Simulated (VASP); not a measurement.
Set up this calculation in VASP 6.6.1, as the native input.

```
Task                   : single point
Functional             : r2SCAN
Potentials or basis    : VASP PAW PBE potentials, release 64 (Ag, Te, In_d)
Cutoff                 : 550 eV
k mesh                 : 6 × 6 × 6
Occupations            : fermi-dirac, width 0.02 eV
Spin                   : no spin polarisation
Dipole correction      : no
Further INCAR settings : ALGO = Normal; EDIFF = 1e-06; NBANDS = 46
```

The system is InAgTe2.

```xyz
8
Lattice="-3.2572 3.2572 6.4257 3.2572 -3.2572 6.4257 3.2572 3.2572 -6.4257" Properties=species:S:1:pos:R:3 pbc="T T T"
Ag    0.0000    0.0000    0.0000
Ag    0.0000    3.2572    3.2129
Te    1.6087    1.6286    1.6064
Te    1.6286   -1.6485    4.8193
Te    1.6485    1.6286    8.0321
Te   -1.6286    1.6485    4.8193
In    0.0000    0.0000    6.4257
In    3.2572    0.0000    3.2129
```

The input as run:

POSCAR

```
InAgTe2
1.0
   -3.2572129470      3.2572129470      6.4257052227
    3.2572129470     -3.2572129470      6.4257052227
    3.2572129470      3.2572129470     -6.4257052227
Ag Te In
2 4 2
Direct
    0.0000000000      0.0000000000      0.0000000000
    0.7500000000      0.2500000000      0.5000000000
    0.3750000000      0.3719465326      0.4969465326
    0.1219465326      0.6250000000     -0.0030534674
    0.8750000000      0.8780534674      0.5030534674
    0.6280534674      0.1250000000      0.0030534674
    0.5000000000      0.5000000000      0.0000000000
    0.2500000000      0.7500000000      0.5000000000
```

INCAR.step1

```
SYSTEM = InAgTe2
ALGO = Normal
EDIFF = 1E-5
ENCUT = 550
GGA = PE
GGA_COMPAT = .False.
ISMEAR = -1
LASPH = .True.
LCHARG = .False.
LREAL = .False.
LWAVE = .True.
NBANDS = 46
NELM = 120
PREC = Accurate
SIGMA = 0.02
```

INCAR.step2

```
SYSTEM = InAgTe2
ALGO = Normal
EDIFF = 1E-6
ENCUT = 550
GGA_COMPAT = .False.
ISIF = 2
ISMEAR = -1
ISTART = 1
LASPH = .True.
LCHARG = .False.
LMIXTAU = .True.
LREAL = .False.
LWAVE = .False.
METAGGA = R2SCAN
NBANDS = 46
NELM = 120
PREC = Accurate
SIGMA = 0.02
```

KPOINTS

```
k-points
0
Gamma
  6 6 6
  0 0 0
```

Potentials or basis: VASP PAW PBE potentials, release 64 (Ag, Te, In_d).

Launch:

```sh
$ cat potpaw_PBE.64/Ag/POTCAR potpaw_PBE.64/Te/POTCAR potpaw_PBE.64/In_d/POTCAR > POTCAR
$ cp INCAR.step1 INCAR
$ mpirun -np 1 vasp_std > vasp.out
$ cp INCAR.step2 INCAR
$ mpirun -np 1 vasp_std > vasp.out
```

Results of the run:

- Pressure: 0.0 GPa
- Largest force: 0.021 eV/Å
- Band gap on the k mesh: 0.54 eV

Caveat: semilocal functionals underestimate gaps, and a narrow one can read as zero; the PAW data sets were made with another functional, which shifts forces and pressure a little; spin-orbit coupling is left out, which moves the levels of the heavy elements.

Wall time 85 min on 1 thread of Oxide Virtual Turin-like Processor (shared host), peak memory 0.74 GiB.
